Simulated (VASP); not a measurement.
# HfN (I-4m2) in VASP: a series of runs

HfN is run at these levels: r2SCAN; tasks: single point.

All numbers are computed with VASP 6.6.1; they aren't measurements. Logs are shortened: lines on timing, memory, paths and dates and some standing lists are left out, and cuts for length are marked.

## 1. The cell of the first run

The structure is tetragonal, space group I-4m2 (No. 119). The conventional cell has a = 3.472 Å, b = 3.472 Å, c = 5.278 Å, α = 90.00°, β = 90.00°, γ = 90.00°. Hf (site symmetry -4m2) has 4 N at 2.18 Å within 2.9 Å. N (site symmetry -4m2) has 4 Hf at 2.18 Å within 2.9 Å.

## 2. Single point, r2SCAN (strain +0.0750 x Voigt [0, 0, 1, 0, 0, 0])

File POSCAR:

```
HfN
1.0
    0.0000000000      2.4548220000      2.6389336500
    2.4548220000      0.0000000000      2.6389336500
    2.4548220000      2.4548220000      0.0000000000
Hf N
1 1
Direct
    0.0000000000      0.0000000000      0.0000000000
    0.7500000000      0.7500000000      0.7500000000
```

File INCAR.step1:

```
PREC = Accurate
ENCUT = 520
ISMEAR = 0
SIGMA = 0.15
LREAL = F
LASPH = T
NELM = 100
NBANDS = 14
GGA = PE
ALGO = Normal
EDIFF = 1E-4
LWAVE = T
LCHARG = F
```

File INCAR.step2:

```
PREC = Accurate
ENCUT = 520
EDIFF = 1E-6
ISMEAR = 0
SIGMA = 0.15
LREAL = F
LASPH = T
NELM = 100
ALGO = Normal
ISIF = 2
LWAVE = F
LCHARG = F
METAGGA = R2SCAN
LMIXTAU = T
NBANDS = 14
ISTART = 1
```

File KPOINTS:

```
regular mesh
0
Gamma
  16 16 16
```

Potentials or basis: VASP PAW PBE potentials, release 64 (Hf_pv, N).

On the command line:

```bash
$ cat potpaw_PBE.64/Hf_pv/POTCAR potpaw_PBE.64/N/POTCAR > POTCAR
$ cp INCAR.step1 INCAR
$ mpirun -np 1 vasp_std > vasp.out
$ cp INCAR.step2 INCAR
$ mpirun -np 1 vasp_std > vasp.out
```

OUTCAR:

```text
PREC = Accurate
   ENCUT = 520
   EDIFF = 1E-6
   ISMEAR = 0
   LREAL = F
   LASPH = T
   NELM = 100
   ISIF = 2
   METAGGA = R2SCAN
   ISTART = 1

 ion  position               nearest neighbor table
   1  0.000  0.000  0.000-   2 2.18   2 2.18   2 2.18   2 2.18
   2  0.750  0.750  0.750-   1 2.18   1 2.18   1 2.18   1 2.18

  LATTYP: Found a body centered tetragonal cell.
 ALAT       =     3.4716425656
 C/A-ratio  =     1.5202795796

  Lattice vectors:

 A1 = (  -2.4548220000,   0.0000000000,   2.6389336500)
 A2 = (   2.4548220000,   0.0000000000,   2.6389336500)
 A3 = (   0.0000000000,   2.4548220000,  -2.6389336500)

Analysis of symmetry for initial positions (statically):
=====================================================================
 Subroutine PRICEL returns:
 Original cell was already a primitive cell.

 Routine SETGRP: Setting up the symmetry group for a
 body centered tetragonal supercell.

 Subroutine GETGRP returns: Found  8 space group operations
 (whereof  8 operations were pure point group operations)
 out of a pool of 16 trial point group operations.

The static configuration has the point symmetry D_2d.

Analysis of symmetry for dynamics (positions and initial velocities):
=====================================================================
 Subroutine PRICEL returns:
 Original cell was already a primitive cell.

 Routine SETGRP: Setting up the symmetry group for a
 body centered tetragonal supercell.

 Subroutine GETGRP returns: Found  8 space group operations
 (whereof  8 operations were pure point group operations)
 out of a pool of 16 trial point group operations.

The dynamic configuration has the point symmetry D_2d.

 Subroutine INISYM returns: Found  8 space group operations
 (whereof  8 operations are pure point group operations),
 and found     1 'primitive' translations

----------------------------------------------------------------------------------------

                                     Primitive cell

  volume of cell :      31.8052

  direct lattice vectors                    reciprocal lattice vectors
     0.000000000  2.454822000  2.638933650    -0.203680756  0.203680756  0.189470470
     2.454822000  0.000000000  2.638933650     0.203680756 -0.203680756  0.189470470
     2.454822000  2.454822000  0.000000000     0.203680756  0.203680756 -0.189470470

  length of vectors
     3.604181164  3.604181164  3.471642566     0.344776391  0.344776391  0.344776391

  position of ions in fractional coordinates (direct lattice)
     0.000000000  0.000000000  0.000000000
     0.750000000  0.750000000  0.750000000

  ion indices of the primitive-cell ions
   primitive index   ion index
                 1           1
                 2           2

----------------------------------------------------------------------------------------

 KPOINTS: regular mesh

Automatic generation of k-mesh.
 Grid dimensions read from file:
 generate k-points for:   16   16   16

 Generating k-lattice:

  Cartesian coordinates                     Fractional coordinates (reciprocal lattice)
    -0.012730047  0.012730047  0.011841904     0.062500000 -0.000000000  0.000000000
     0.012730047 -0.012730047  0.011841904    -0.000000000  0.062500000  0.000000000
     0.012730047  0.012730047 -0.011841904     0.000000000  0.000000000  0.062500000

  Length of vectors
     0.021548524  0.021548524  0.021548524

  Shift w.r.t. Gamma in fractional coordinates (k-lattice)
     0.000000000  0.000000000  0.000000000

 Subroutine IBZKPT returns following result:
 ===========================================

 Found    349 irreducible k-points:

 Following reciprocal coordinates:
            Coordinates               Weight
  0.000000  0.000000  0.000000      1.000000
  0.062500 -0.000000  0.000000      8.000000
  0.125000 -0.000000  0.000000      8.000000
  0.187500  0.000000  0.000000      8.000000
  0.250000 -0.000000  0.000000      8.000000
  0.312500 -0.000000  0.000000      8.000000
[... 16 lines left out ...]
 -0.125000  0.062500  0.000000      8.000000
 -0.062500  0.062500  0.000000      4.000000
 [... further k-points ...]
   k-points           NKPTS =    349   k-points in BZ     NKDIM =    349   number of bands    NBANDS=     14
   number of dos      NEDOS =    301   number of ions     NIONS =      2
   total plane-waves  NPLWV =  21952
   dimension x,y,z NGX =    28 NGY =   28 NGZ =   28
   dimension x,y,z NGXF=    56 NGYF=   56 NGZF=   56
   ions per type =               1   1
   NGX,Y,Z   is equivalent  to a cutoff of  12.92, 12.92, 13.41 a.u.
   NGXF,Y,Z  is equivalent  to a cutoff of  25.83, 25.83, 26.82 a.u.
 SYSTEM =  unknown system
   PREC   = accura    normal or accurate (medium, high low for compatibility)
   ISTART =      1    job   : 0-new  1-cont  2-samecut
   ICHARG =      0    charge: 1-file 2-atom 10-const
   ISPIN  =      1    spin polarized calculation?
   LNONCOLLINEAR =      F non collinear calculations
   LSORBIT =      F    spin-orbit coupling
   LASPH  =      T    aspherical Exc in radial PAW
   ENCUT  =  520.0 eV  38.22 Ry    6.18 a.u.   6.70  6.70  6.45*2*pi/ulx,y,z
   NELM   =    100;   NELMIN=  2; NELMDL=  0     # of ELM steps
   EDIFF  = 0.1E-05   stopping-criterion for ELM
   LREAL  =      F    real-space projection
   EDIFFG = 0.1E-04   stopping-criterion for IOM
   NSW    =      0    number of steps for IOM
   IBRION =     -1    ionic relax: 0-MD 1-quasi-New 2-CG
   NFREE  =      0    steps in history (QN), initial steepest desc. (CG)
   ISIF   =      2    stress and relaxation
   ISYM   =      2    0-nonsym 1-usesym 2-fastsym
   POTIM  = 0.5000    time-step for ionic-motion
   TEBEG  =    0.0;   TEEND  =   0.0 temperature during run
   PSTRESS=    0.0 pullay stress
   NELECT =      15.0000    total number of electrons
   NUPDOWN=      -1.0000    fix difference up-down
   EMIN   =  10.00;   EMAX   =-10.00  energy-range for DOS
   EFERMI =   0.00;   METHOD = LEGACY
   ISMEAR =     0;   SIGMA  =   0.15  broadening in eV -4-tet -1-fermi 0-gaus
   EFERMI_NEDOS =   21; number of points for ismear=-14 and -15
   IALGO  =     38    algorithm
   IMIX   =      4    mixing-type and parameters
     AMIX     =   0.40;   BMIX     =  1.00
     AMIX_MAG =   1.60;   BMIX_MAG =  1.00
  volume/ion in A,a.u.               =      15.90       107.32
  Fermi-wavevector in a.u.,A,eV,Ry     =   1.274302  2.408082 22.093767  1.623846
  Thomas-Fermi vector in A             =   2.407078
   LORBIT       =      0    0 simple, 1 ext, 2 COOP (PROOUT), +10 PAW based schemes
   METAGGA = R2SCAN    functional components
   LHFCALC =     F    Hartree Fock is set to
   AEXX    =    0.0000 exact exchange contribution
   IVDW    =     0    specifies the selected vdW correction
   LEPSILON=     F    determine dielectric tensor
   LRPA    =     F    only Hartree local field effects (RPA)
 non-spin polarized calculation
 Gauss-broadening in eV      SIGMA  =   0.15
  energy-cutoff  :      520.00
  volume of cell :       31.81
 maximum number of plane-waves:       885
   NGX = 13   NGY = 13   NGZ = 13

 number of electron      14.9999998 magnetization

 Free energy of the ion-electron system (eV)
  ---------------------------------------------------
  ext. energy  EPLUGINS =         0.00000000
  ---------------------------------------------------
  free energy    TOTEN  =       -57.51695176 eV

  energy without entropy =      -57.50946661  energy(sigma->0) =      -57.51320919

 E-fermi :   5.2677     XC(G=0): -11.5777

 val. band max:        5.2546339331   @ k =  -0.4375   0.1250   0.2500
 cond. band min:       5.2736560271   @ k =   0.3750   0.1875   0.0000
 fundamental gap:      0.0190220941
 Fermi energy:         5.2677047832

 k-point     1 :       0.0000    0.0000    0.0000
  band No.  band energies     occupation
      1     -27.4025      2.00000
      2     -27.4025      2.00000
      3     -27.3794      2.00000
      4     -11.6173      2.00000
      5      -0.3466      2.00000
      6      -0.1161      2.00000
      7      -0.1161      2.00000
      8       4.3552      2.00000
      9       7.1160      0.00000
     10       7.9263      0.00000
     11      10.8689      0.00000
     12      11.9783      0.00000
     13      11.9783      0.00000
     14      16.0584      0.00000

 k-point     2 :       0.0625   -0.0000    0.0000
  band No.  band energies     occupation
      1     -27.4147      2.00000
      2     -27.4038      2.00000
      3     -27.3839      2.00000
      4     -11.5783      2.00000
      5      -0.3743      2.00000
      6      -0.1633      2.00000
      7      -0.0871      2.00000
      8       4.5726      2.00000
      9       7.0744      0.00000
     10       7.8483      0.00000
     11      10.9049      0.00000
     12      11.9214      0.00000
     13      12.0404      0.00000
     14      16.0584      0.00000

 k-point     3 :       0.1250   -0.0000    0.0000
  band No.  band energies     occupation
      1     -27.4533      2.00000
      2     -27.4075      2.00000
      3     -27.3927      2.00000
      4     -11.4686      2.00000
      5      -0.5389      2.00000
      6      -0.1578      2.00000
      7      -0.0055      2.00000
      8       5.1318      1.79992
      9       6.9948      0.00000
     10       7.6647      0.00000
     11      10.8939      0.00000
     12      11.8495      0.00000
     13      12.1510      0.00000
     14      16.0577      0.00000

 k-point     4 :       0.1875    0.0000    0.0000
  band No.  band energies     occupation
      1     -27.5126      2.00000
      2     -27.4130      2.00000
      3     -27.4036      2.00000
      4     -11.3084      2.00000
      5      -0.7488      2.00000
      6      -0.0807      2.00000
      7       0.1135      2.00000
      8       5.8255      0.00000
      9       6.9789      0.00000
     10       7.4778      0.00000
     11      10.6889      0.00000
     12      11.8636      0.00000
     13      12.1567      0.00000
     14      15.1562      0.00000

 k-point     5 :       0.2500   -0.0000    0.0000
  band No.  band energies     occupation
      1     -27.5820      2.00000
      2     -27.4194      2.00000
      3     -27.4158      2.00000
      4     -11.1262      2.00000
      5      -0.8813      2.00000
      6       0.0094      2.00000
      7       0.2474      2.00000
      8       6.4013      0.00000
      9       7.1250      0.00000
     10       7.3755      0.00000
     11      10.3938      0.00000
[... 276 lines left out ...]
 k-point    22 :      -0.1875    0.0625    0.0000
  band No.  band energies     occupation
      1     -27.5508      2.00000
      2     -27.4121      2.00000
      3     -27.4119      2.00000
      4     -11.2195      2.00000
      5      -0.8655      2.00000
      6      -0.0206      2.00000
      7       0.1606      2.00000
      8       6.1616      0.00000
      9       7.1353      0.00000
     10       7.4072      0.00000
     11      10.7053      0.00000
     12      11.5522      0.00000
     13      12.2970      0.00000
     14      14.6162      0.00000

 k-point    23 :      -0.1250    0.0625    0.0000
  band No.  band energies     occupation
      1     -27.4892      2.00000
      2     -27.4069      2.00000
      3     -27.3983      2.00000
      4     -11.3872      2.00000
      5      -0.6693      2.00000
      6      -0.1266      2.00000
      7       0.0381      2.00000
      8       5.5173      0.01862
      9       7.2802      0.00000
     10       7.3394      0.00000
     11      10.9268      0.00000
     12      11.5933      0.00000
     13      12.3290      0.00000
     14      15.8746      0.00000

 k-point    24 :      -0.0625    0.0625    0.0000
  band No.  band energies     occupation
      1     -27.4422      2.00000
      2     -27.4040      2.00000
      3     -27.3874      2.00000
      4     -11.5145      2.00000
      5      -0.4276      2.00000
      6      -0.2241      2.00000
      7      -0.0500      2.00000
      8       4.9182      1.99902
      9       7.2016      0.00000
     10       7.6078      0.00000
     11      10.9345      0.00000
     12      11.7528      0.00000
     13      12.2024      0.00000
     14      16.0582      0.00000

 [... further k-points ...]
[... 5 lines left out ...]
  --------------------------------------------------------------------------------------
  -------------------------------------------------------------------------------------
  Total       -2.2910503     -2.2910503     -4.8637158      0.0000000      0.0000000     -0.0000000
  in kB     -115.4108717   -115.4108717   -245.0080161      0.0000000      0.0000000     -0.0000000
  external PRESSURE =    -158.6099198 kB  Pullay stress =       0.0000000 kB

 VOLUME and BASIS-vectors are now :
 -----------------------------------------------------------------------------
  energy-cutoff  :      520.00
  volume of cell :       31.81
      direct lattice vectors                 reciprocal lattice vectors
     0.000000000  2.454822000  2.638933650    -0.203680756  0.203680756  0.189470470
     2.454822000  0.000000000  2.638933650     0.203680756 -0.203680756  0.189470470
     2.454822000  2.454822000  0.000000000     0.203680756  0.203680756 -0.189470470

 POSITION                                       TOTAL-FORCE (eV/Angst)
 -----------------------------------------------------------------------------------
      0.00000      0.00000      0.00000         0.000000      0.000000     -0.000000
      3.68223      3.68223      3.95840        -0.000000     -0.000000      0.000000
 -----------------------------------------------------------------------------------
    total drift:                               -0.000000     -0.000000     -0.000001

  FREE ENERGIE OF THE ION-ELECTRON SYSTEM (eV)
  ---------------------------------------------------
  free  energy   TOTEN  =       -57.5169517635 eV

  energy  without entropy=      -57.5094666124  energy(sigma->0) =      -57.51320919
```

Wall time 9 min (1 thread of Intel Xeon Platinum 8375C at 2.90GHz (Ice Lake), shared host); peak memory 0.3 GiB.

What came out:

| Property | Result |
| --- | --- |
| Free energy | -57.5170 eV |
| Pressure | -15.9 GPa |
| Band gap on the k mesh | zero (an odd number of electrons rules out a gap without spin polarisation) |

Caveat: the cell differs from its parent crystal (strain +0.0750 x Voigt [0, 0, 1, 0, 0, 0]); the stress differs along the axes, from -25 to -12 GPa; the PAW data sets were made with another functional, which shifts forces and pressure a little; spin-orbit coupling is left out, which moves the levels of the heavy elements; an odd number of electrons without spin polarisation forces a metal; a magnetic or distorted state may lie lower.

## 3. Single point, r2SCAN (strain +0.1125 x Voigt [0, 0, 1, 0, 0, 0])

File POSCAR:

```
HfN
1.0
    0.0000000000      2.4548220000      2.7309894750
    2.4548220000      0.0000000000      2.7309894750
    2.4548220000      2.4548220000      0.0000000000
Hf N
1 1
Direct
    0.0000000000      0.0000000000      0.0000000000
    0.7500000000      0.7500000000      0.7500000000
```

File INCAR.step1:

```
ALGO = Normal ; EDIFF = 1E-4
ENCUT = 520 ; GGA = PE
ISMEAR = 0 ; LASPH = True
LCHARG = False ; LREAL = False
LWAVE = True ; NBANDS = 14
NELM = 80 ; PREC = Accurate
SIGMA = 0.15
```

File INCAR.step2:

```
ALGO = Normal ; EDIFF = 1E-6
ENCUT = 520 ; ISIF = 2
ISMEAR = 0 ; ISTART = 1
LASPH = True ; LCHARG = False
LMIXTAU = True ; LREAL = False
LWAVE = False ; METAGGA = R2SCAN
NBANDS = 14 ; NELM = 80
PREC = Accurate ; SIGMA = 0.15
```

File KPOINTS:

```
k-points
0
Gamma
  16 16 16
```

Potentials or basis: VASP PAW PBE potentials, release 64 (Hf_pv, N).

On the command line:

```bash
$ cat potpaw_PBE.64/Hf_pv/POTCAR potpaw_PBE.64/N/POTCAR > POTCAR
$ cp INCAR.step1 INCAR
$ mpirun -np 1 vasp_std > vasp.out
$ cp INCAR.step2 INCAR
$ mpirun -np 1 vasp_std > vasp.out
```

OUTCAR:

```text
EDIFF = 1E-6
   ENCUT = 520
   ISIF = 2
   ISMEAR = 0
   ISTART = 1
   LASPH = True
   LREAL = False
   METAGGA = R2SCAN
   NELM = 80
   PREC = Accurate

 ion  position               nearest neighbor table
   1  0.000  0.000  0.000-   2 2.21   2 2.21   2 2.21   2 2.21
   2  0.750  0.750  0.750-   1 2.21   1 2.21   1 2.21   1 2.21

  LATTYP: Found a body centered tetragonal cell.
 ALAT       =     3.4716425656
 C/A-ratio  =     1.5733125881

  Lattice vectors:
[... 584 lines left out ...]
      6      -0.3082      2.00000
      7      -0.0575      2.00000
      8       4.5363      2.00000
      9       6.7878      0.00000
     10       7.4297      0.00000
     11      10.1024      0.00000
     12      11.3784      0.00000
     13      11.7752      0.00000
     14      15.6332      0.00000

 [... further k-points ...]
[... 5 lines left out ...]
  --------------------------------------------------------------------------------------
  -------------------------------------------------------------------------------------
  Total       -2.8994037     -2.8994037     -6.8314444      0.0000000      0.0000000      0.0000000
  in kB     -141.1332165   -141.1332165   -332.5317232      0.0000000      0.0000000      0.0000000
  external PRESSURE =    -204.9327188 kB  Pullay stress =       0.0000000 kB

 VOLUME and BASIS-vectors are now :
 -----------------------------------------------------------------------------
  energy-cutoff  :      520.00
  volume of cell :       32.91
      direct lattice vectors                 reciprocal lattice vectors
     0.000000000  2.454822000  2.730989475    -0.203680756  0.203680756  0.183083825
     2.454822000  0.000000000  2.730989475     0.203680756 -0.203680756  0.183083825
     2.454822000  2.454822000  0.000000000     0.203680756  0.203680756 -0.183083825

 POSITION                                       TOTAL-FORCE (eV/Angst)
 -----------------------------------------------------------------------------------
      0.00000      0.00000      0.00000         0.000000      0.000000      0.000000
      3.68223      3.68223      4.09648        -0.000000     -0.000000      0.000000
 -----------------------------------------------------------------------------------
    total drift:                                0.000000      0.000000     -0.000000

  FREE ENERGIE OF THE ION-ELECTRON SYSTEM (eV)
  ---------------------------------------------------
  free  energy   TOTEN  =       -57.3168633769 eV

  energy  without entropy=      -57.3083404760  energy(sigma->0) =      -57.31260193
```

It took 10 min on 1 thread of Intel Xeon Platinum 8375C at 2.90GHz (Ice Lake), shared host; peak memory 0.3 GiB.

What came out:

- Free energy: -57.3169 eV
- Pressure: -20.5 GPa
- Band gap on the k mesh: zero (an odd number of electrons rules out a gap without spin polarisation)

Levels at points of the mesh, in eV from the Fermi level:
```csv
k point,band 6,band 7,band 8,band 9,band 10,band 11
"(0.00, 0.00, 0.00)",-5.15,-5.15,-1.04,1.62,2.72,5.01
"(0.50, 0.00, 0.00)",-5.05,-4.48,1.23,2.50,2.79,3.84
"(0.50, 0.50, 0.00)",-3.55,-3.55,-1.58,1.91,3.78,4.12
"(0.50, 0.00, 0.50)",-4.10,-3.76,-0.99,1.80,4.07,4.09
```

Caveat: the cell differs from its parent crystal (strain +0.1125 x Voigt [0, 0, 1, 0, 0, 0]); the stress differs along the axes, from -33 to -14 GPa; the PAW data sets were made with another functional, which shifts forces and pressure a little; spin-orbit coupling is left out, which moves the levels of the heavy elements; an odd number of electrons without spin polarisation forces a metal; a magnetic or distorted state may lie lower.
